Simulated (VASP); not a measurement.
# Nb2CS2 in VASP: relaxation of the atoms with PBE+D3(BJ)

Aim: the relaxation of the atoms of Nb2CS2 with PBE+D3(BJ).

Everything below comes from runs of VASP 6.6.1. Logs are shortened: lines on timing, memory, paths and dates and some standing lists are left out, and cuts for length are marked.

**1. The cell of the first run**

The cell holds a slab with vacuum, 10 atoms: a = 3.269 Å, b = 3.269 Å, c = 34.239 Å, α = 90.00°, β = 90.00°, γ = 120.00°.

**2. Relaxation of the atoms, PBE+D3(BJ)**

Contents of INCAR:

```
PREC = Accurate
ENCUT = 520
EDIFF = 1E-7
ISMEAR = 0
SIGMA = 0.05
LREAL = False
LASPH = True
NELM = 120
ALGO = Normal
ISIF = 2
LWAVE = False
LCHARG = False
LDIPOL = True
IDIPOL = 3
DIPOL = 0.5 0.5 0.500
GGA = PE
IVDW = 12
IBRION = 2
NSW = 60
EDIFFG = -0.04
GGA_COMPAT = False
NELMIN = 4
NELMDL = -8
KPAR = 4
```

Contents of KPOINTS:

```
regular mesh
0
Gamma
  9 9 1
```

Contents of POSCAR:

```
Nb2CS2
1.0
    3.2690012800      0.0000000000      0.0000000000
   -1.6345006400      2.8310381500      0.0000000000
    0.0000000000      0.0000000000     34.2393020931
S Nb C
4 4 2
Direct
    0.3333333300      0.6666666700      0.2920620278
    0.6666666700      0.3333333300      0.4583125558
    0.3333333300      0.6666666700      0.5416874442
    0.6666666700      0.3333333300      0.7079379722
    0.6666666700      0.3333333300      0.3399901074
    0.3333333300      0.6666666700      0.4103844763
    0.6666666700      0.3333333300      0.5896155237
    0.3333333300      0.6666666700      0.6600098926
    0.0000000000      0.0000000000      0.3751872918
    0.0000000000      0.0000000000      0.6248127082
```

Potentials or basis: VASP PAW PBE potentials, release 64 (S, Nb_sv, C).

The run is started by

```
$ cat potpaw_PBE.64/S/POTCAR potpaw_PBE.64/Nb_sv/POTCAR potpaw_PBE.64/C/POTCAR > POTCAR
$ mpirun -np 4 vasp_std > vasp.out
```

OUTCAR:

```text
PREC = Accurate
   ENCUT = 520
   EDIFF = 1E-7
   ISMEAR = 0
   LREAL = False
   LASPH = True
   NELM = 120
   ISIF = 2
   GGA = PE
   IVDW = 12
   IBRION = 2
   NSW = 60
   EDIFFG = -0.04
   NELMIN = 4
   NELMDL = -8
 IVDW          = 12

 ion  position               nearest neighbor table
   1  0.333  0.667  0.292-   5 2.50   5 2.50   5 2.50
   2  0.667  0.333  0.458-   6 2.50   6 2.50   6 2.50
   3  0.333  0.667  0.542-   7 2.50   7 2.50   7 2.50
   4  0.667  0.333  0.708-   8 2.50   8 2.50   8 2.50
   5  0.667  0.333  0.340-   9 2.24   9 2.24   9 2.24   1 2.50   1 2.50   1 2.50
   6  0.333  0.667  0.410-   9 2.24   9 2.24   9 2.24   2 2.50   2 2.50   2 2.50
   7  0.667  0.333  0.590-  10 2.24  10 2.24  10 2.24   3 2.50   3 2.50   3 2.50
   8  0.333  0.667  0.660-  10 2.24  10 2.24  10 2.24   4 2.50   4 2.50   4 2.50
   9  0.000  0.000  0.375-   5 2.24   6 2.24   5 2.24   5 2.24   6 2.24   6 2.24
  10  0.000  0.000  0.625-   8 2.24   7 2.24   8 2.24   8 2.24   7 2.24   7 2.24

  LATTYP: Found a hexagonal cell.
 ALAT       =     3.2690012800
 C/A-ratio  =    10.4739335229

  Lattice vectors:

 A1 = (   3.2690012800,   0.0000000000,   0.0000000000)
 A2 = (  -1.6345006400,   2.8310381500,   0.0000000000)
 A3 = (   0.0000000000,   0.0000000000,  34.2393020931)

Analysis of symmetry for initial positions (statically):
=====================================================================
 Subroutine PRICEL returns:
 Original cell was already a primitive cell.

 Routine SETGRP: Setting up the symmetry group for a
 hexagonal supercell.

 Subroutine GETGRP returns: Found 12 space group operations
 (whereof 12 operations were pure point group operations)
 out of a pool of 24 trial point group operations.

The static configuration has the point symmetry D_3d.

Analysis of symmetry for dynamics (positions and initial velocities):
=====================================================================
 Subroutine PRICEL returns:
 Original cell was already a primitive cell.

 Routine SETGRP: Setting up the symmetry group for a
 hexagonal supercell.

 Subroutine GETGRP returns: Found 12 space group operations
 (whereof 12 operations were pure point group operations)
 out of a pool of 24 trial point group operations.

The dynamic configuration has the point symmetry D_3d.

 Subroutine INISYM returns: Found 12 space group operations
 (whereof 12 operations are pure point group operations),
 and found     1 'primitive' translations

----------------------------------------------------------------------------------------

                                     Primitive cell

  volume of cell :     316.8734

  direct lattice vectors                    reciprocal lattice vectors
     3.269001280  0.000000000  0.000000000     0.305903826  0.176613657  0.000000000
    -1.634500640  2.831038150  0.000000000     0.000000000  0.353227313  0.000000000
     0.000000000  0.000000000 34.239302093     0.000000000  0.000000000  0.029206203

  length of vectors
     3.269001280  3.269001277 34.239302093     0.353227313  0.353227313  0.029206203

  position of ions in fractional coordinates (direct lattice)
     0.333333330  0.666666670  0.292062028
     0.666666670  0.333333330  0.458312556
     0.333333330  0.666666670  0.541687444
     0.666666670  0.333333330  0.707937972
     0.666666670  0.333333330  0.339990107
     0.333333330  0.666666670  0.410384476
     0.666666670  0.333333330  0.589615524
     0.333333330  0.666666670  0.660009893
     0.000000000  0.000000000  0.375187292
     0.000000000  0.000000000  0.624812708

  ion indices of the primitive-cell ions
   primitive index   ion index
                 1           1
                 2           2
                 3           3
                 4           4
                 5           5
                 6           6
                 7           7
                 8           8
                 9           9
                10          10

----------------------------------------------------------------------------------------

 KPOINTS: regular mesh

Automatic generation of k-mesh.
 Grid dimensions read from file:
 generate k-points for:    9    9    1

 Generating k-lattice:

  Cartesian coordinates                     Fractional coordinates (reciprocal lattice)
     0.033989314  0.019623740  0.000000000     0.111111111  0.000000000  0.000000000
     0.000000000  0.039247479  0.000000000     0.000000000  0.111111111  0.000000000
     0.000000000  0.000000000  0.029206203     0.000000000  0.000000000  1.000000000

  Length of vectors
     0.039247479  0.039247479  0.029206203

  Shift w.r.t. Gamma in fractional coordinates (k-lattice)
     0.000000000  0.000000000  0.000000000

 Subroutine IBZKPT returns following result:
 ===========================================

 Found     12 irreducible k-points:

 Following reciprocal coordinates:
            Coordinates               Weight
  0.000000  0.000000  0.000000      1.000000
  0.111111  0.000000  0.000000      6.000000
  0.222222  0.000000  0.000000      6.000000
  0.333333 -0.000000  0.000000      6.000000
  0.444444  0.000000  0.000000      6.000000
  0.111111  0.111111  0.000000      6.000000
  0.222222  0.111111  0.000000     12.000000
  0.333333  0.111111  0.000000     12.000000
  0.444444  0.111111  0.000000      6.000000
  0.222222  0.222222  0.000000      6.000000
  0.333333  0.222222  0.000000     12.000000
  0.333333  0.333333  0.000000      2.000000
   k-points           NKPTS =     12   k-points in BZ     NKDIM =     12   number of bands    NBANDS=     50
   number of dos      NEDOS =    301   number of ions     NIONS =     10
   total plane-waves  NPLWV = 147456
   dimension x,y,z NGX =    24 NGY =   24 NGZ =  256
   dimension x,y,z NGXF=    48 NGYF=   48 NGZF=  512
   ions per type =               4   4   2
   NGX,Y,Z   is equivalent  to a cutoff of  12.21, 12.21, 12.43 a.u.
   NGXF,Y,Z  is equivalent  to a cutoff of  24.41, 24.41, 24.86 a.u.
 SYSTEM =  unknown system
   PREC   = accura    normal or accurate (medium, high low for compatibility)
   ISTART =      0    job   : 0-new  1-cont  2-samecut
   ICHARG =      2    charge: 1-file 2-atom 10-const
   ISPIN  =      1    spin polarized calculation?
   LNONCOLLINEAR =      F non collinear calculations
   LSORBIT =      F    spin-orbit coupling
   LASPH  =      T    aspherical Exc in radial PAW
   ENCUT  =  520.0 eV  38.22 Ry    6.18 a.u.   6.08  6.08 63.66*2*pi/ulx,y,z
   NELM   =    120;   NELMIN=  4; NELMDL= -8     # of ELM steps
   EDIFF  = 0.1E-06   stopping-criterion for ELM
   LREAL  =      F    real-space projection
   EDIFFG = -.4E-01   stopping-criterion for IOM
   NSW    =     60    number of steps for IOM
   IBRION =      2    ionic relax: 0-MD 1-quasi-New 2-CG
   NFREE  =      1    steps in history (QN), initial steepest desc. (CG)
   ISIF   =      2    stress and relaxation
   ISYM   =      2    0-nonsym 1-usesym 2-fastsym
   POTIM  = 0.5000    time-step for ionic-motion
   TEBEG  =    0.0;   TEEND  =   0.0 temperature during run
   PSTRESS=    0.0 pullay stress
   NELECT =      84.0000    total number of electrons
   NUPDOWN=      -1.0000    fix difference up-down
   EMIN   =  10.00;   EMAX   =-10.00  energy-range for DOS
   EFERMI =   0.00;   METHOD = LEGACY
   ISMEAR =     0;   SIGMA  =   0.05  broadening in eV -4-tet -1-fermi 0-gaus
   EFERMI_NEDOS =   21; number of points for ismear=-14 and -15
   IALGO  =     38    algorithm
   IMIX   =      4    mixing-type and parameters
     AMIX     =   0.40;   BMIX     =  1.00
     AMIX_MAG =   1.60;   BMIX_MAG =  1.00
  volume/ion in A,a.u.               =      31.69       213.84
  Fermi-wavevector in a.u.,A,eV,Ry     =   1.051654  1.987337 15.047706  1.105975
  Thomas-Fermi vector in A             =   2.186705
   LORBIT       =      0    0 simple, 1 ext, 2 COOP (PROOUT), +10 PAW based schemes
   GGA     = PE    functional components
   LHFCALC =     F    Hartree Fock is set to
   AEXX    =    0.0000 exact exchange contribution
   IVDW    =    12    specifies the selected vdW correction
   LEPSILON=     F    determine dielectric tensor
   LRPA    =     F    only Hartree local field effects (RPA)
 conjugate gradient relaxation of ions
 non-spin polarized calculation
 Gauss-broadening in eV      SIGMA  =   0.05
  energy-cutoff  :      520.00
  volume of cell :      316.87
 maximum number of plane-waves:      8616
   NGX = 13   NGY = 13   NGZ =127

--------------------------------------- Ionic step        1  -------------------------------------------

 number of electron      84.0000003 magnetization

 Free energy of the ion-electron system (eV)
  ---------------------------------------------------
  ext. energy  EPLUGINS =         0.00000000
  ---------------------------------------------------
  free energy    TOTEN  =       -84.86038873 eV

  energy without entropy =      -84.85619859  energy(sigma->0) =      -84.85829366

------------------------ aborting loop because EDIFF is reached ----------------------------------------

 Edisp (eV)   -4.05994

 E8    (eV) :    -1.7675
[... 135 lines left out ...]
--------------------------------------- Ionic step        4  -------------------------------------------

 number of electron      84.0000002 magnetization

 dipolmoment           0.000000      0.000000      0.000000 electrons x Angstroem

------------------------ aborting loop because EDIFF is reached ----------------------------------------

 Edisp (eV)   -4.07458

 E8    (eV) :    -1.7747
[... 39 lines left out ...]
--------------------------------------- Ionic step        5  -------------------------------------------

 number of electron      84.0000002 magnetization

 dipolmoment           0.000000      0.000000     -0.000000 electrons x Angstroem

 Free energy of the ion-electron system (eV)
  ---------------------------------------------------
  ext. energy  EPLUGINS =         0.00000000
  ---------------------------------------------------
  free energy    TOTEN  =       -84.86933432 eV

  energy without entropy =      -84.86482907  energy(sigma->0) =      -84.86708170

 E-fermi :   1.4267     XC(G=0):  -5.9301

 val. band max:        1.4052700470   @ k =   0.0000   0.0000   0.0000
 cond. band min:       1.4437148426   @ k =   0.2222   0.2222   0.0000
 fundamental gap:      0.0384447957
 Fermi energy:         1.4267377103

 k-point     1 :       0.0000    0.0000    0.0000
  band No.  band energies     occupation
      1     -54.1140      2.00000
      2     -54.1139      2.00000
      3     -54.0263      2.00000
      4     -54.0263      2.00000
      5     -30.4677      2.00000
      6     -30.4676      2.00000
[... 625 lines left out ...]
     49       4.0557      0.00000
     50       4.1134      0.00000

------------------------ aborting loop because EDIFF is reached ----------------------------------------

 vacuum level on the upper side and lower side of the slab       (xc-potential included)        -0.008        -0.008

 Edisp (eV)   -4.07631

 E8    (eV) :    -1.7755

  FORCE on cell =-STRESS in cart. coord.  units (eV):
  Direction    XX          YY          ZZ          XY          YZ          ZX
  --------------------------------------------------------------------------------------
  -------------------------------------------------------------------------------------
  Total      -2.32937    -2.32937    -0.71330    -0.00000     0.00000    -0.00000
  in kB     -11.77780   -11.77780    -3.60661    -0.00000     0.00000    -0.00000
  external pressure =       -9.05 kB  Pullay stress =        0.00 kB
[... 25 lines left out ...]
  FREE ENERGIE OF THE ION-ELECTRON SYSTEM (eV)
  ---------------------------------------------------
  free  energy   TOTEN  =       -88.9456414626 eV

  energy  without entropy=      -88.9411362141  energy(sigma->0) =      -88.94338884

 reached required accuracy - stopping structural energy minimisation

 vacuum level on the upper side and lower side of the slab         7.055         7.055
```

Run time: 4.5 min. Hardware: 4 MPI ranks of AMD EPYC 7R13 (Zen 3), shared host; peak memory 0.51 GiB.

Results:

- Free energy: -88.9456 eV
- Energy gained by relaxing: 2.5 meV/atom
- Ionic steps: 5
- Largest force after relaxing: 0.030 eV/Å
- Band gap on the k mesh: zero (bands 42 and 43 overlap by 1.06 eV)
- Dispersion energy per atom: -0.408 eV

Forces on the atoms (eV/Å):
```
S    0.000  0.000  0.030
S    0.000  0.000  0.030
S    0.000  0.000 -0.030
S    0.000  0.000 -0.030
Nb   0.000  0.000 -0.012
Nb   0.000  0.000 -0.002
Nb   0.000  0.000  0.002
Nb   0.000  0.000  0.012
C    0.000  0.000  0.027
C    0.000  0.000 -0.027
```

The path:
```csv
step,energy change (eV),largest force (eV/Å),pressure (GPa)
1,0.0000,0.3793,-1.87
2,-0.0164,0.2336,-1.56
3,-0.0168,0.2442,-1.50
4,-0.0249,0.0786,-1.04
5,-0.0253,0.0304,-0.91
```

Final structure:
```
S Nb C
1.0
     3.26900    0.00000    0.00000
    -1.63450    2.83104    0.00000
     0.00000    0.00000   34.23930
S Nb C
4 4 2
Direct
  0.33333 0.66667 0.29294
  0.66667 0.33333 0.45747
  0.33333 0.66667 0.54253
  0.66667 0.33333 0.70706
  0.66667 0.33333 0.34073
  0.33333 0.66667 0.40986
  0.66667 0.33333 0.59014
  0.33333 0.66667 0.65927
  0.00000 0.00000 0.37516
  0.00000 0.00000 0.62484
```

The gap in the log of VASP goes by the Fermi energy; the results here count the filled bands.